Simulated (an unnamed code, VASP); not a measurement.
One calculation of Si2Mo, two programs

INCAR

```
SYSTEM = Si2Mo
PREC     = Accurate       ! precision mode
ENCUT    = 520            ! plane-wave cutoff, eV
EDIFF    = 1E-6           ! SCF threshold, eV
ISMEAR   = 0              ! smearing method
SIGMA    = 0.15           ! smearing width, eV
LREAL    = .False.        ! projectors in reciprocal space
LASPH    = .True.         ! aspherical terms in the spheres
NELM     = 100            ! most SCF steps
ALGO     = Normal         ! electronic algorithm
ISIF     = 2              ! what is computed and relaxed
LWAVE    = .False.        ! write WAVECAR
LCHARG   = .True.         ! write CHGCAR
GGA      = PS             ! functional
LELF     = .True.         ! ELF
LVHAR    = .True.       
NBANDS   = 18             ! bands
```

The input KPOINTS:

```
Automatic mesh
0
Gamma
  20 20 20
  0 0 0
```

POSCAR

```
Si2Mo
1.0
   -1.6747868345      1.6747868345      4.0084593000
    1.6747868345     -1.6747868345      4.0084593000
    1.6747868345      1.6747868345     -4.0084593000
Si Mo
2 1
Direct
    0.3350596655      0.3350596655      0.0000000000
    0.6649403345      0.6649403345      0.0000000000
    0.0000000000      0.0000000000      0.0000000000
```

Input for the unnamed code:

```yaml
crystal:
  lattice:
    - [-1.6747868345, 1.6747868345, 4.0084593]
    - [1.6747868345, -1.6747868345, 4.0084593]
    - [1.6747868345, 1.6747868345, -4.0084593]
  atoms:
    - { symbol: Si, position: [0.3350596655, 0.3350596655, 0.0] }
    - { symbol: Si, position: [0.6649403345, 0.6649403345, 0.0] }
    - { symbol: Mo, position: [0.0, 0.0, 0.0] }
basis:
  ecutwfc: 420
kpoints:
  mp_grid: { grid: [20, 20, 20] }
hamiltonian:
  xc: pbesol
scf:
  occupations: { method: gaussian, width: 0.15 }
output:
  forces: true
  stress: true
  eigenvalues: true
```

Change from the starting cell: strain +0.050 along x and y, +0.025 along z, atoms carried along.

Alike in both runs: task single point; functional PBEsol; k mesh 20 × 20 × 20; occupations gaussian, width 0.15 eV; no spin polarisation.

|  | VASP | unnamed code |
| --- | --- | --- |
| version | VASP 6.6.1 | unnamed code |
| potentials or method | VASP PAW PBE potentials, release 64 (Si, Mo_sv) | scalar-relativistic, plane waves, PAW |
| plane-wave cutoff (eV) | 520 | 420 |
| valence electrons in the cell | 22 | 22 |

|  | VASP | unnamed code | unnamed code less VASP |
| --- | --- | --- | --- |
| gap on the k mesh at the Fermi level (eV) | none | none | - |
| pressure (GPa) | -20.1 | -20.3 | -0.25 |
| traceless stress, the component that is largest in VASP (GPa) | 2.99 | 2.97 | -0.013 |
| rms of the force components (eV/Å) | 0.097 | 0.098 | +0.0015 |

VASP's potentials were made for PBE, not for PBEsol. Atom by atom the forces differ by 0.001 eV/Å (rms over components). A gap of «none» marks a metal or a gap that the smearing closes. The functional is the same, so the differences come from potentials, cutoffs and numerics.

Run times:

- unnamed code: 9.1 s of wall time on 2 threads of an Arm Neoverse V2, started by `dft run input.yaml --threads 2 --pin off --max-ram 5120MiB --backend cpu --events-out ev --progress --plain --runs-dir out`.

Each time is that of a single run on a shared host, so it is rough. A run may also have computed things that aren't shown. The unnamed code was a development build. These times show the scale of the cost.
